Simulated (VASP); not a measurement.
# TiO2 (I4_1/amd) in VASP: a series of runs

The runs below take TiO2 through single point, with PBE+U.

All numbers are computed with VASP 6.6.1; they aren't measurements. Logs are shortened: lines on timing, memory, paths and dates and some standing lists are left out, and cuts for length are marked.

## (1) The cell of the first run

The structure is tetragonal, space group I4_1/amd (No. 141). Conventional cell: a = 3.745 Å, b = 3.745 Å, c = 8.940 Å, α = 90.00°, β = 90.00°, γ = 90.00°. Ti (site symmetry -4m2) has 6 O at 1.90 to 1.94 Å within 2.5 Å. O (site symmetry 2mm) has 3 Ti at 1.90 to 1.94 Å and 2 O at 2.49 Å within 2.5 Å.

## (2) Single point, PBE+U (10.45 Å³/atom)

INCAR reads:

```
ALGO = Normal
EDIFF = 1E-7
ENCUT = 520
GGA = PE
ISIF = 2
ISMEAR = 0
LASPH = True
LCHARG = False
LDAU = True
LDAUJ = 0 0
LDAUL = 2 -1
LDAUPRINT = 1
LDAUTYPE = 2
LDAUU = 4 0
LMAXMIX = 4
LREAL = False
LWAVE = False
NBANDS = 33
NELM = 150
PREC = Accurate
SIGMA = 0.02
```

KPOINTS reads:

```
k-points
0
Gamma
  6 6 6
```

POSCAR reads:

```
TiO2
1.0
    2.6482085557     -2.6482825787     -0.0198005548
    2.6482085557      2.6482825787     -0.0198005548
   -2.6147875762      0.0000000000      4.4896613706
Ti O
2 4
Direct
    0.1250000000      0.8750000000      0.2500000000
    0.8750000000      0.1250000000      0.7500000000
    0.3421940429      0.0921940429      0.6843880859
    0.6578059571      0.9078059571      0.3156119141
    0.9078059571      0.6578059571      0.8156119141
    0.0921940429      0.3421940429      0.1843880859
```

Potentials or basis: VASP PAW PBE potentials, release 64 (Ti_sv, O).

Run with:

```
$ cat potpaw_PBE.64/Ti_sv/POTCAR potpaw_PBE.64/O/POTCAR > POTCAR
$ mpirun -np 1 vasp_std > vasp.out
```

OUTCAR:

```text
EDIFF = 1E-7
   ENCUT = 520
   GGA = PE
   ISIF = 2
   ISMEAR = 0
   LASPH = True
   LREAL = False
   NELM = 150
   PREC = Accurate

 ion  position               nearest neighbor table
   1  0.125  0.875  0.250-   4 1.90   6 1.90   4 1.90   6 1.90   3 1.94   5 1.94   2 2.92   2 2.92
                             2 2.92   2 2.92
   2  0.875  0.125  0.750-   3 1.90   5 1.90   5 1.90   3 1.90   6 1.94   4 1.94   1 2.92   1 2.92
                             1 2.92   1 2.92
   3  0.342  0.092  0.684-   2 1.90   2 1.90   1 1.94
   4  0.658  0.908  0.316-   1 1.90   1 1.90   2 1.94
   5  0.908  0.658  0.816-   2 1.90   2 1.90   1 1.94
   6  0.092  0.342  0.184-   1 1.90   1 1.90   2 1.94

  LATTYP: Found a body centered tetragonal cell.
 ALAT       =     3.7452371398
 C/A-ratio  =     2.3870241541

  Lattice vectors:

 A1 = (  -0.0334209795,  -2.6482825787,  -4.4698608158)
 A2 = (  -0.0334209795,   2.6482825787,  -4.4698608158)
 A3 = (   2.6816295352,   0.0000000000,   4.4500602610)

Analysis of symmetry for initial positions (statically):
=====================================================================
 Subroutine PRICEL returns:
 Original cell was already a primitive cell.

 Routine SETGRP: Setting up the symmetry group for a
 body centered tetragonal supercell.

 Subroutine GETGRP returns: Found 16 space group operations
 (whereof  4 operations were pure point group operations)
 out of a pool of 16 trial point group operations.

The static configuration has the point symmetry C_2h.
 The point group associated with its full space group is D_4h.

Analysis of symmetry for dynamics (positions and initial velocities):
=====================================================================
 Subroutine PRICEL returns:
 Original cell was already a primitive cell.

 Routine SETGRP: Setting up the symmetry group for a
 body centered tetragonal supercell.

 Subroutine GETGRP returns: Found 16 space group operations
 (whereof  4 operations were pure point group operations)
 out of a pool of 16 trial point group operations.

The dynamic configuration has the point symmetry C_2h.
 The point group associated with its full space group is D_4h.

 Subroutine INISYM returns: Found 16 space group operations
 (whereof  4 operations are pure point group operations),
 and found     1 'primitive' translations

----------------------------------------------------------------------------------------

                                     Primitive cell

  volume of cell :      62.6996

  direct lattice vectors                    reciprocal lattice vectors
     2.648208556 -2.648282579 -0.019800555     0.189632656 -0.188801604  0.110442430
     2.648208556  2.648282579 -0.019800555     0.189632656  0.188801604  0.110442430
    -2.614787576  0.000000000  4.489661371     0.001672657  0.000000000  0.223708106

  length of vectors
     3.745237140  3.745237140  5.195591717     0.289489413  0.289489413  0.223714359

  position of ions in fractional coordinates (direct lattice)
     0.125000000  0.875000000  0.250000000
     0.875000000  0.125000000  0.750000000
     0.342194043  0.092194043  0.684388086
     0.657805957  0.907805957  0.315611914
     0.907805957  0.657805957  0.815611914
     0.092194043  0.342194043  0.184388086

  ion indices of the primitive-cell ions
   primitive index   ion index
                 1           1
                 2           2
                 3           3
                 4           4
                 5           5
                 6           6
[... 103 lines left out ...]
   AEXX    =    0.0000 exact exchange contribution
   IVDW    =     0    specifies the selected vdW correction
   LEPSILON=     F    determine dielectric tensor
   LRPA    =     F    only Hartree local field effects (RPA)
 non-spin polarized calculation
 Gauss-broadening in eV      SIGMA  =   0.02
  energy-cutoff  :      520.00
  volume of cell :       62.70
 maximum number of plane-waves:      1704
   NGX = 13   NGY = 13   NGZ = 19

atom =   1  type =  1  l = 2

 onsite density matrix

spin component  1

  0.2699 -0.0012 -0.0000 -0.0000 -0.0000
 -0.0012  0.1074  0.0000 -0.0000  0.0000
 -0.0000  0.0000  0.2712  0.0021  0.0000
 -0.0000 -0.0000  0.0021  0.1074 -0.0000
 -0.0000  0.0000  0.0000 -0.0000  0.1116

spin component  2

  0.2699 -0.0012 -0.0000 -0.0000 -0.0000
 -0.0012  0.1074  0.0000 -0.0000  0.0000
 -0.0000  0.0000  0.2712  0.0021  0.0000
 -0.0000 -0.0000  0.0021  0.1074 -0.0000
 -0.0000  0.0000  0.0000 -0.0000  0.1116

 occupancies and eigenvectors

  o =  0.1074  v = -0.0000 -0.0000  0.0129 -0.9999 -0.0075  0.0000  0.0000  0.0000  0.0000  0.0000      0.0000  0.0000  0.0000  0.0000  0.0000  0.0000  0.0000  0.0000  0.0000  0.0000
  o =  0.1074  v =  0.0000  0.0000  0.0000  0.0000  0.0000 -0.0000 -0.0000  0.0129 -0.9999 -0.0075      0.0000  0.0000  0.0000  0.0000  0.0000  0.0000  0.0000  0.0000  0.0000  0.0000
  o =  0.1074  v =  0.0075  1.0000  0.0000 -0.0000 -0.0000  0.0000  0.0000  0.0000  0.0000  0.0000      0.0000  0.0000  0.0000  0.0000  0.0000  0.0000  0.0000  0.0000  0.0000  0.0000
  o =  0.1074  v =  0.0000  0.0000  0.0000  0.0000  0.0000  0.0075  1.0000  0.0000 -0.0000 -0.0000      0.0000  0.0000  0.0000  0.0000  0.0000  0.0000  0.0000  0.0000  0.0000  0.0000
  o =  0.1116  v =  0.0000  0.0000  0.0000 -0.0075  1.0000  0.0000  0.0000  0.0000  0.0000  0.0000      0.0000  0.0000  0.0000  0.0000  0.0000  0.0000  0.0000  0.0000  0.0000  0.0000
  o =  0.1116  v =  0.0000  0.0000  0.0000  0.0000  0.0000  0.0000  0.0000  0.0000 -0.0075  1.0000      0.0000  0.0000  0.0000  0.0000  0.0000  0.0000  0.0000  0.0000  0.0000  0.0000
  o =  0.2699  v =  1.0000 -0.0075 -0.0000 -0.0000 -0.0000  0.0000  0.0000  0.0000  0.0000  0.0000      0.0000  0.0000  0.0000  0.0000  0.0000  0.0000  0.0000  0.0000  0.0000  0.0000
  o =  0.2699  v =  0.0000  0.0000  0.0000  0.0000  0.0000  1.0000 -0.0075 -0.0000 -0.0000 -0.0000      0.0000  0.0000  0.0000  0.0000  0.0000  0.0000  0.0000  0.0000  0.0000  0.0000
  o =  0.2713  v = -0.0000 -0.0000 -0.9999 -0.0129 -0.0000  0.0000  0.0000  0.0000  0.0000  0.0000      0.0000  0.0000  0.0000  0.0000  0.0000  0.0000  0.0000  0.0000  0.0000  0.0000
  o =  0.2713  v =  0.0000  0.0000  0.0000  0.0000  0.0000 -0.0000 -0.0000 -0.9999 -0.0129 -0.0000      0.0000  0.0000  0.0000  0.0000  0.0000  0.0000  0.0000  0.0000  0.0000  0.0000

atom =   2  type =  1  l = 2

 onsite density matrix

spin component  1

  0.2699 -0.0012 -0.0000 -0.0000 -0.0000
 -0.0012  0.1074  0.0000 -0.0000  0.0000
 -0.0000  0.0000  0.2712  0.0021  0.0000
 -0.0000 -0.0000  0.0021  0.1074 -0.0000
 -0.0000  0.0000  0.0000 -0.0000  0.1116

spin component  2

  0.2699 -0.0012 -0.0000 -0.0000 -0.0000
 -0.0012  0.1074  0.0000 -0.0000  0.0000
 -0.0000  0.0000  0.2712  0.0021  0.0000
 -0.0000 -0.0000  0.0021  0.1074 -0.0000
 -0.0000  0.0000  0.0000 -0.0000  0.1116

 occupancies and eigenvectors

  o =  0.1074  v =  0.0000 -0.0000 -0.0129  0.9999  0.0075  0.0000  0.0000  0.0000  0.0000  0.0000      0.0000  0.0000  0.0000  0.0000  0.0000  0.0000  0.0000  0.0000  0.0000  0.0000
  o =  0.1074  v =  0.0000  0.0000  0.0000  0.0000  0.0000  0.0000 -0.0000 -0.0129  0.9999  0.0075      0.0000  0.0000  0.0000  0.0000  0.0000  0.0000  0.0000  0.0000  0.0000  0.0000
  o =  0.1074  v =  0.0000  0.0000  0.0000  0.0000  0.0000  0.0075  1.0000  0.0000  0.0000  0.0000      0.0000  0.0000  0.0000  0.0000  0.0000  0.0000  0.0000  0.0000  0.0000  0.0000
  o =  0.1074  v =  0.0075  1.0000  0.0000  0.0000  0.0000  0.0000  0.0000  0.0000  0.0000  0.0000      0.0000  0.0000  0.0000  0.0000  0.0000  0.0000  0.0000  0.0000  0.0000  0.0000
  o =  0.1116  v =  0.0000 -0.0000  0.0000 -0.0075  1.0000  0.0000  0.0000  0.0000  0.0000  0.0000      0.0000  0.0000  0.0000  0.0000  0.0000  0.0000  0.0000  0.0000  0.0000  0.0000
  o =  0.1116  v =  0.0000  0.0000  0.0000  0.0000  0.0000  0.0000 -0.0000  0.0000 -0.0075  1.0000      0.0000  0.0000  0.0000  0.0000  0.0000  0.0000  0.0000  0.0000  0.0000  0.0000
  o =  0.2699  v = -1.0000  0.0075  0.0000  0.0000  0.0000  0.0000  0.0000  0.0000  0.0000  0.0000      0.0000  0.0000  0.0000  0.0000  0.0000  0.0000  0.0000  0.0000  0.0000  0.0000
  o =  0.2699  v =  0.0000  0.0000  0.0000  0.0000  0.0000 -1.0000  0.0075  0.0000  0.0000  0.0000      0.0000  0.0000  0.0000  0.0000  0.0000  0.0000  0.0000  0.0000  0.0000  0.0000
  o =  0.2713  v =  0.0000 -0.0000  0.9999  0.0129  0.0000  0.0000  0.0000  0.0000  0.0000  0.0000      0.0000  0.0000  0.0000  0.0000  0.0000  0.0000  0.0000  0.0000  0.0000  0.0000
  o =  0.2713  v =  0.0000  0.0000  0.0000  0.0000  0.0000  0.0000 -0.0000  0.9999  0.0129  0.0000      0.0000  0.0000  0.0000  0.0000  0.0000  0.0000  0.0000  0.0000  0.0000  0.0000

 number of electron      47.9999989 magnetization

 Free energy of the ion-electron system (eV)
  ---------------------------------------------------
  ext. energy  EPLUGINS =         0.00000000
  ---------------------------------------------------
  free energy    TOTEN  =       -47.67740846 eV

  energy without entropy =      -47.67740846  energy(sigma->0) =      -47.67740846

 E-fermi :   4.6910     XC(G=0): -11.2278

 val. band max:        4.5551610286   @ k =   0.5000   0.5000   0.0000
 cond. band min:       7.0826910327   @ k =   0.0000   0.0000   0.0000
 fundamental gap:      2.5275300041
 Fermi energy:         4.6910242189

 k-point     1 :       0.0000    0.0000    0.0000
  band No.  band energies     occupation
      1     -52.6992      2.00000
      2     -52.6040      2.00000
      3     -29.2103      2.00000
      4     -28.9283      2.00000
      5     -28.9283      2.00000
      6     -28.8205      2.00000
[... 853 lines left out ...]
     32      11.6473      0.00000
     33      12.8959      0.00000

 [... further k-points ...]
[... 5 lines left out ...]
  --------------------------------------------------------------------------------------
  -------------------------------------------------------------------------------------
  Total       12.5628835     12.5629087     12.1135534      0.0000000     -0.0000000     -0.0033598
  in kB      321.0222496    321.0228916    309.5404127      0.0000000     -0.0000000     -0.0858541
  external PRESSURE =     317.1951846 kB  Pullay stress =       0.0000000 kB

 VOLUME and BASIS-vectors are now :
 -----------------------------------------------------------------------------
  energy-cutoff  :      520.00
  volume of cell :       62.70
      direct lattice vectors                 reciprocal lattice vectors
     2.648208556 -2.648282579 -0.019800555     0.189632656 -0.188801604  0.110442430
     2.648208556  2.648282579 -0.019800555     0.189632656  0.188801604  0.110442430
    -2.614787576  0.000000000  4.489661371     0.001672657  0.000000000  0.223708106

 POSITION                                       TOTAL-FORCE (eV/Angst)
 -----------------------------------------------------------------------------------
      1.99451      1.98621      1.10261         0.000000     -0.000000      0.000000
      0.68712     -1.98621      3.34745         0.000000      0.000000     -0.000000
     -0.63918     -0.66207      3.06407         0.001596     -0.000000      0.213479
      3.32081      0.66207      1.38599        -0.001596     -0.000000     -0.213479
      2.01341     -0.66207      3.63082        -0.001596     -0.000000     -0.213479
      0.66821      0.66207      0.81924         0.001596     -0.000000      0.213479
 -----------------------------------------------------------------------------------
    total drift:                                0.000000      0.000000     -0.000000

  FREE ENERGIE OF THE ION-ELECTRON SYSTEM (eV)
  ---------------------------------------------------
  free  energy   TOTEN  =       -47.6774084571 eV

  energy  without entropy=      -47.6774084571  energy(sigma->0) =      -47.67740846
```

Run time: 46 s. Hardware: 1 thread of Intel Xeon Platinum 8559C (Emerald Rapids), shared host; peak memory 0.2 GiB.

Results:

- Free energy: -47.6774 eV
- Pressure: 31.7 GPa
- Largest force: 0.213 eV/Å
- Band gap on the k mesh: 2.53 eV (least direct gap 3.11 eV)

Forces on the atoms (eV/Å):
```
Ti   0.000  0.000  0.000
Ti   0.000  0.000  0.000
O    0.002  0.000  0.213
O   -0.002  0.000 -0.213
O   -0.002  0.000 -0.213
O    0.002  0.000  0.213
```

Stress tensor (GPa, compression positive):
```
32.10  0.00 -0.01
 0.00 32.10  0.00
-0.01  0.00 30.95
```

Levels at points of the mesh, in eV from the valence-band top:
```
           k point  band 20  band 21  band 22  band 23  band 24  band 25  band 26  band 27  band 28  band 29
(0.00, 0.00, 0.00)    -0.81    -0.75    -0.75    -0.73    -0.73     2.53     3.59     4.17     4.17     4.46
(0.50, 0.00, 0.00)    -2.28    -2.20    -1.24    -1.08    -0.75     3.84     3.92     4.24     4.56     4.93
(0.50, 0.50, 0.00)    -2.91    -2.45    -2.45     0.00     0.00     4.27     4.27     4.65     4.65     5.66
(0.00, 0.00, 0.50)    -1.55    -1.52    -1.52    -0.38    -0.38     3.03     3.03     4.13     4.13     4.55
```

Eigenvalues of the final occupation matrices:
| site | spin | trace | eigenvalues |
| --- | --- | --- | --- |
| site 1 d | 1 | 0.87 | 0.11 0.11 0.11 0.27 0.27 |
| site 1 d | 2 | 0.87 | 0.11 0.11 0.11 0.27 0.27 |
| site 2 d | 1 | 0.87 | 0.11 0.11 0.11 0.27 0.27 |
| site 2 d | 2 | 0.87 | 0.11 0.11 0.11 0.27 0.27 |

Caveat: the cell stands under pressure.

(Continued in part 2 of 2.)
